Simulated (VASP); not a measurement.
# Nb2Pd (Fmmm) in VASP: further runs, part 2 of 2

VASP 6.6.1. The steps go on from the part before.

### 3 Single point, LDA

This run uses another cell than the first one, of 17.91 Å³/atom.

INCAR

```
ALGO     = Normal         # electronic algorithm
EDIFF    = 1E-6           # SCF threshold, eV
ENCUT    = 520            # plane-wave cutoff, eV
GGA      = CA             # functional
ISIF     = 2              # what is computed and relaxed
ISMEAR   = -1             # smearing method
LASPH    = True           # aspherical terms in the spheres
LCHARG   = True           # write CHGCAR
LELF     = True           # ELF
LREAL    = False          # projectors in reciprocal space
LVHAR    = True         
LWAVE    = False          # write WAVECAR
NBANDS   = 25             # bands
NELM     = 80             # most SCF steps
PREC     = Accurate       # precision mode
SIGMA    = 0.1            # smearing width, eV
```

KPOINTS

```
k-points
0
Gamma
  11 11 11
```

POSCAR

```
Nb2Pd
1.0
    0.0000000000      2.1828685679      6.6521455645
    1.8499053275      0.0000000000      6.6521455645
    1.8499053275      2.1828685679      0.0000000000
Nb Pd
2 1
Direct
    0.3376730000      0.3376730000      0.6623270000
    0.6623270000      0.6623270000      0.3376730000
    0.0000000000      0.0000000000      0.0000000000
```

Potentials or basis: VASP PAW LDA potentials, release 64 (Nb_sv, Pd).

Launch:

```
$ cat potpaw_LDA.64/Nb_sv/POTCAR potpaw_LDA.64/Pd/POTCAR > POTCAR
$ mpirun -np 1 vasp_std > vasp.out
```

OUTCAR:

```text
EDIFF = 1E-6
   ENCUT = 520
   GGA = CA
   ISIF = 2
   ISMEAR = -1
   LASPH = True
   LREAL = False
   NELM = 80
   PREC = Accurate

 ion  position               nearest neighbor table
   1  0.338  0.338  0.662-   3 2.84   3 2.84   2 2.98   2 2.98   3 3.07   3 3.07
   2  0.662  0.662  0.338-   3 2.84   3 2.84   1 2.98   1 2.98   3 3.07   3 3.07
   3  0.000  0.000  0.000-   2 2.84   2 2.84   1 2.84   1 2.84   1 3.07   2 3.07   2 3.07   1 3.07

  LATTYP: Found a face centered orthorhombic cell.
 ALAT       =     3.6998106550
 B/A-ratio  =     1.1799893408
 C/A-ratio  =     3.5959383789

  Lattice vectors:

 A1 = (   0.0000000000,   2.1828685679,   6.6521455645)
 A2 = (   1.8499053275,   0.0000000000,   6.6521455645)
 A3 = (   1.8499053275,   2.1828685679,   0.0000000000)

Analysis of symmetry for initial positions (statically):
=====================================================================
 Subroutine PRICEL returns:
 Original cell was already a primitive cell.

 Routine SETGRP: Setting up the symmetry group for a
 face centered orthorhombic supercell.

 Subroutine GETGRP returns: Found  8 space group operations
 (whereof  8 operations were pure point group operations)
 out of a pool of  8 trial point group operations.

The static configuration has the point symmetry D_2h.

Analysis of symmetry for dynamics (positions and initial velocities):
=====================================================================
 Subroutine PRICEL returns:
 Original cell was already a primitive cell.

 Routine SETGRP: Setting up the symmetry group for a
 face centered orthorhombic supercell.

 Subroutine GETGRP returns: Found  8 space group operations
 (whereof  8 operations were pure point group operations)
 out of a pool of  8 trial point group operations.

The dynamic configuration has the point symmetry D_2h.

 Subroutine INISYM returns: Found  8 space group operations
 (whereof  8 operations are pure point group operations),
 and found     1 'primitive' translations

----------------------------------------------------------------------------------------

                                     Primitive cell

  volume of cell :      53.7241

  direct lattice vectors                    reciprocal lattice vectors
     0.000000000  2.182868568  6.652145564    -0.270284102  0.229056393  0.075163719
     1.849905327  0.000000000  6.652145564     0.270284102 -0.229056393  0.075163719
     1.849905327  2.182868568  0.000000000     0.270284102  0.229056393 -0.075163719

  length of vectors
     7.001139607  6.904577491  2.861304756     0.362173869  0.362173869  0.362173869

  position of ions in fractional coordinates (direct lattice)
     0.337673000  0.337673000  0.662327000
     0.662327000  0.662327000  0.337673000
     0.000000000  0.000000000  0.000000000

  ion indices of the primitive-cell ions
   primitive index   ion index
                 1           1
                 2           2
                 3           3

----------------------------------------------------------------------------------------

 KPOINTS: k-points

Automatic generation of k-mesh.
 Grid dimensions read from file:
 generate k-points for:   11   11   11

 Generating k-lattice:

  Cartesian coordinates                     Fractional coordinates (reciprocal lattice)
    -0.024571282  0.020823308  0.006833065     0.090909091  0.000000000  0.000000000
     0.024571282 -0.020823308  0.006833065     0.000000000  0.090909091  0.000000000
     0.024571282  0.020823308 -0.006833065     0.000000000  0.000000000  0.090909091

  Length of vectors
     0.032924897  0.032924897  0.032924897

  Shift w.r.t. Gamma in fractional coordinates (k-lattice)
     0.000000000  0.000000000  0.000000000

 Subroutine IBZKPT returns following result:
 ===========================================

 Found    216 irreducible k-points:

 Following reciprocal coordinates:
            Coordinates               Weight
  0.000000  0.000000  0.000000      1.000000
  0.090909 -0.000000 -0.000000      8.000000
  0.181818 -0.000000 -0.000000      8.000000
  0.272727 -0.000000 -0.000000      8.000000
  0.363636 -0.000000 -0.000000      8.000000
  0.454545 -0.000000 -0.000000      8.000000
[... 16 lines left out ...]
 -0.272727  0.181818  0.000000      8.000000
 -0.181818  0.181818  0.000000      4.000000
 [... further k-points ...]
   k-points           NKPTS =    216   k-points in BZ     NKDIM =    216   number of bands    NBANDS=     25
   number of dos      NEDOS =    301   number of ions     NIONS =      3
   total plane-waves  NPLWV =  69984
   dimension x,y,z NGX =    54 NGY =   54 NGZ =   24
   dimension x,y,z NGXF=   108 NGYF=  108 NGZF=   48
   ions per type =               2   1
   NGX,Y,Z   is equivalent  to a cutoff of  12.82, 13.00, 13.94 a.u.
   NGXF,Y,Z  is equivalent  to a cutoff of  25.65, 26.00, 27.89 a.u.
 SYSTEM =  unknown system
   PREC   = accura    normal or accurate (medium, high low for compatibility)
   ISTART =      0    job   : 0-new  1-cont  2-samecut
   ICHARG =      2    charge: 1-file 2-atom 10-const
   ISPIN  =      1    spin polarized calculation?
   LNONCOLLINEAR =      F non collinear calculations
   LSORBIT =      F    spin-orbit coupling
   LASPH  =      T    aspherical Exc in radial PAW
   ENCUT  =  520.0 eV  38.22 Ry    6.18 a.u.  13.02 12.84  5.32*2*pi/ulx,y,z
   NELM   =     80;   NELMIN=  2; NELMDL= -5     # of ELM steps
   EDIFF  = 0.1E-05   stopping-criterion for ELM
   LREAL  =      F    real-space projection
   EDIFFG = 0.1E-04   stopping-criterion for IOM
   NSW    =      0    number of steps for IOM
   IBRION =     -1    ionic relax: 0-MD 1-quasi-New 2-CG
   NFREE  =      0    steps in history (QN), initial steepest desc. (CG)
   ISIF   =      2    stress and relaxation
   ISYM   =      2    0-nonsym 1-usesym 2-fastsym
   POTIM  = 0.5000    time-step for ionic-motion
   TEBEG  =    0.0;   TEEND  =   0.0 temperature during run
   PSTRESS=    0.0 pullay stress
   NELECT =      36.0000    total number of electrons
   NUPDOWN=      -1.0000    fix difference up-down
   EMIN   =  10.00;   EMAX   =-10.00  energy-range for DOS
   EFERMI =   0.00;   METHOD = LEGACY
   ISMEAR =    -1;   SIGMA  =   0.10  broadening in eV -4-tet -1-fermi 0-gaus
   EFERMI_NEDOS =   21; number of points for ismear=-14 and -15
   IALGO  =     38    algorithm
   IMIX   =      4    mixing-type and parameters
     AMIX     =   0.40;   BMIX     =  1.00
     AMIX_MAG =   1.60;   BMIX_MAG =  1.00
  volume/ion in A,a.u.               =      17.91       120.85
  Fermi-wavevector in a.u.,A,eV,Ry     =   1.432582  2.707187 27.923104  2.052290
  Thomas-Fermi vector in A             =   2.552193
   LORBIT       =      0    0 simple, 1 ext, 2 COOP (PROOUT), +10 PAW based schemes
   GGA     = CA    functional components
   LHFCALC =     F    Hartree Fock is set to
   AEXX    =    0.0000 exact exchange contribution
   IVDW    =     0    specifies the selected vdW correction
   LEPSILON=     F    determine dielectric tensor
   LRPA    =     F    only Hartree local field effects (RPA)
 non-spin polarized calculation
  energy-cutoff  :      520.00
  volume of cell :       53.72
 maximum number of plane-waves:      1462
 NGX is ok and might be reduce to    54

 number of electron      36.0000002 magnetization

 Free energy of the ion-electron system (eV)
  ---------------------------------------------------
  ext. energy  EPLUGINS =         0.00000000
  ---------------------------------------------------
  free energy    TOTEN  =       -29.45294106 eV

  energy without entropy =      -29.37647919  energy(sigma->0) =      -29.41471013

 E-fermi :  10.1008     XC(G=0): -12.6442

 val. band max:       10.0974794868   @ k =   0.3636  -0.4545   0.1818
 cond. band min:      10.1108479422   @ k =   0.2727  -0.0909   0.1818
 fundamental gap:      0.0133684553
 Fermi energy:        10.1007680694

 k-point     1 :       0.0000    0.0000    0.0000
  band No.  band energies     occupation
      1     -44.3925      2.00000
      2     -44.2979      2.00000
      3     -20.8593      2.00000
      4     -20.3287      2.00000
      5     -20.1940      2.00000
      6     -20.0217      2.00000
[... 17 lines left out ...]
     24      13.6072      0.00000
     25      13.9247      0.00000
[... 621 lines left out ...]
      3     -20.8964      2.00000
      4     -20.8920      2.00000
      5     -20.5174      2.00000
      6     -20.3391      2.00000
[... 17 lines left out ...]
     24      13.8759      0.00000
     25      15.1164      0.00000

 [... further k-points ...]

------------------------ aborting loop because EDIFF is reached ----------------------------------------

  FORCE on cell =-STRESS in cart. coord.  units (eV):
  Direction    XX          YY          ZZ          XY          YZ          ZX
  --------------------------------------------------------------------------------------
  -------------------------------------------------------------------------------------
  Total       -6.2223494     -6.1367310     -6.3302276      0.0000000      0.0000000      0.0000000
  in kB     -185.5650344   -183.0116933   -188.7822163      0.0000000      0.0000000      0.0000000
  external PRESSURE =    -185.7863147 kB  Pullay stress =       0.0000000 kB

 VOLUME and BASIS-vectors are now :
 -----------------------------------------------------------------------------
  energy-cutoff  :      520.00
  volume of cell :       53.72
      direct lattice vectors                 reciprocal lattice vectors
     0.000000000  2.182868568  6.652145564    -0.270284102  0.229056393  0.075163719
     1.849905327  0.000000000  6.652145564     0.270284102 -0.229056393  0.075163719
     1.849905327  2.182868568  0.000000000     0.270284102  0.229056393 -0.075163719

 POSITION                                       TOTAL-FORCE (eV/Angst)
 -----------------------------------------------------------------------------------
      1.84991      2.18287      4.49250         0.000000     -0.000000      0.002606
      1.84991      2.18287      8.81179         0.000000     -0.000000     -0.002606
      0.00000      0.00000      0.00000         0.000000      0.000000      0.000000
 -----------------------------------------------------------------------------------
    total drift:                               -0.000000      0.000000      0.000000

  FREE ENERGIE OF THE ION-ELECTRON SYSTEM (eV)
  ---------------------------------------------------
  free  energy   TOTEN  =       -29.4529410560 eV

  energy  without entropy=      -29.3764791946  energy(sigma->0) =      -29.41471013
```

It took 7.1 min on 1 thread of Intel Xeon 8481C, shared host; peak memory 0.41 GiB.

Results:

```yaml
Free_energy: -29.4529 eV
Pressure: -18.6 GPa
Band_gap_on_the_k_mesh: zero (bands 18 and 19 overlap by 1.75 eV)
```

Forces in eV/Å, atoms in the order of the input:
```
Nb   0.000  0.000  0.003
Nb   0.000  0.000 -0.003
Pd   0.000  0.000  0.000
```

Stress tensor (GPa, compression positive):
```
-18.56   0.00   0.00
  0.00 -18.30   0.00
  0.00   0.00 -18.88
```

Levels at points of the mesh, in eV from the Fermi level:
| k point | band 16 | band 17 | band 18 | band 19 | band 20 | band 21 |
| --- | --- | --- | --- | --- | --- | --- |
| (0.00, 0.00, 0.00) | -1.54 | -1.19 | -1.03 | 0.46 | 0.81 | 1.88 |

Caveat: the cell stands under tension.

### 4 Single point, LDA

This run uses another cell than the first one, of 18.36 Å³/atom.

INCAR

```
PREC = Accurate
ENCUT = 520
EDIFF = 1E-6
ISMEAR = -1
SIGMA = 0.1
LREAL = F
LASPH = T
NELM = 80
ALGO = Normal
ISIF = 2
LWAVE = F
LCHARG = F
GGA = CA
NBANDS = 25
```

KPOINTS

```
regular mesh
0
Gamma
  11 11 11
```

POSCAR

```
Nb2Pd
1.0
    0.0000000000      2.2011360998      6.7078146427
    1.8653864266      0.0000000000      6.7078146427
    1.8653864266      2.2011360998      0.0000000000
Nb Pd
2 1
Direct
    0.3376730000      0.3376730000      0.6623270000
    0.6623270000      0.6623270000      0.3376730000
    0.0000000000      0.0000000000      0.0000000000
```

Potentials or basis: VASP PAW LDA potentials, release 64 (Nb_sv, Pd).

Launch:

```
$ cat potpaw_LDA.64/Nb_sv/POTCAR potpaw_LDA.64/Pd/POTCAR > POTCAR
$ mpirun -np 1 vasp_std > vasp.out
```

OUTCAR:

```text
PREC = Accurate
   ENCUT = 520
   EDIFF = 1E-6
   ISMEAR = -1
   LREAL = F
   LASPH = T
   NELM = 80
   ISIF = 2
   GGA = CA

 ion  position               nearest neighbor table
   1  0.338  0.338  0.662-   3 2.87   3 2.87   2 3.00   2 3.00   3 3.10   3 3.10
   2  0.662  0.662  0.338-   3 2.87   3 2.87   1 3.00   1 3.00   3 3.10   3 3.10
   3  0.000  0.000  0.000-   2 2.87   2 2.87   1 2.87   1 2.87   1 3.10   2 3.10   2 3.10   1 3.10

  LATTYP: Found a face centered orthorhombic cell.
 ALAT       =     3.7307728532
 B/A-ratio  =     1.1799893408
[... 866 lines left out ...]

  FORCE on cell =-STRESS in cart. coord.  units (eV):
  Direction    XX          YY          ZZ          XY          YZ          ZX
  --------------------------------------------------------------------------------------
  -------------------------------------------------------------------------------------
  Total       -7.3899961     -7.3028148     -7.5548822     -0.0000000      0.0000000      0.0000000
  in kB     -214.9453397   -212.4095845   -219.7412161     -0.0000000      0.0000000      0.0000000
  external PRESSURE =    -215.6987135 kB  Pullay stress =       0.0000000 kB

 VOLUME and BASIS-vectors are now :
 -----------------------------------------------------------------------------
  energy-cutoff  :      520.00
  volume of cell :       55.08
      direct lattice vectors                 reciprocal lattice vectors
     0.000000000  2.201136100  6.707814643    -0.268040977  0.227155422  0.074539925
     1.865386427  0.000000000  6.707814643     0.268040977 -0.227155422  0.074539925
     1.865386427  2.201136100  0.000000000     0.268040977  0.227155422 -0.074539925

 POSITION                                       TOTAL-FORCE (eV/Angst)
 -----------------------------------------------------------------------------------
      1.86539      2.20114      4.53010         0.000000      0.000000     -0.024231
      1.86539      2.20114      8.88553         0.000000      0.000000      0.024231
      0.00000      0.00000      0.00000         0.000000      0.000000      0.000000
 -----------------------------------------------------------------------------------
    total drift:                               -0.000000      0.000000      0.000000

  FREE ENERGIE OF THE ION-ELECTRON SYSTEM (eV)
  ---------------------------------------------------
  free  energy   TOTEN  =       -29.2834293608 eV

  energy  without entropy=      -29.2036826994  energy(sigma->0) =      -29.24355603
```

stdout:

```text
POSCAR found type information on POSCAR NbPd
 POSCAR found :  2 types and       3 ions
 scaLAPACK will be used
 LDA part: xc-table for (Slater(with rela. corr.)+CA(PZ))
 , standard interpolation
 POSCAR, INCAR and KPOINTS ok, starting setup
 FFT: planning ... GRIDC
 FFT: planning ... GRID_SOFT
 FFT: planning ... GRID
 WAVECAR not read
 entering main loop
```

Wall time 6.7 min (1 thread of Intel Xeon 8481C, shared host); peak memory 0.41 GiB.

Results:

```yaml
Free_energy: -29.2834 eV
Pressure: -21.6 GPa
Largest_force: 0.024 eV/Å
Band_gap_on_the_k_mesh: zero (bands 18 and 19 overlap by 1.70 eV)
```

Forces on the atoms (eV/Å):
```
Nb   0.000  0.000 -0.024
Nb   0.000  0.000  0.024
Pd   0.000  0.000  0.000
```

Stress tensor (GPa, compression positive):
```
-21.49   0.00   0.00
  0.00 -21.24   0.00
  0.00   0.00 -21.97
```

Caveat: the cell stands under tension.

### 5 The runs side by side

| cell | gap on the mesh (eV) | pressure (GPa) | largest force (eV/Å) |
| --- | --- | --- | --- |
| a = 6.942, b = 6.846, c = 2.837 Å, angles 80.0, 76.2, 23.7°, 3 atoms | none | -15.1 | 0.03 |
| a = 7.001, b = 6.905, c = 2.861 Å, angles 80.0, 76.2, 23.7°, 3 atoms | none | -18.6 | - |
| a = 7.060, b = 6.962, c = 2.885 Å, angles 80.0, 76.2, 23.7°, 3 atoms | none | -21.6 | 0.02 |

Alike in all rows: task single point; level LDA; potentials or basis VASP PAW LDA potentials, release 64 (Nb_sv, Pd); no spin polarisation; k mesh 11 × 11 × 11; cutoff (eV) 520; smearing fermi-dirac 0.1 eV.

Caveats: the cell stands under tension.

Total energies depend on the potentials used, so only differences within one code and one set of settings carry meaning.
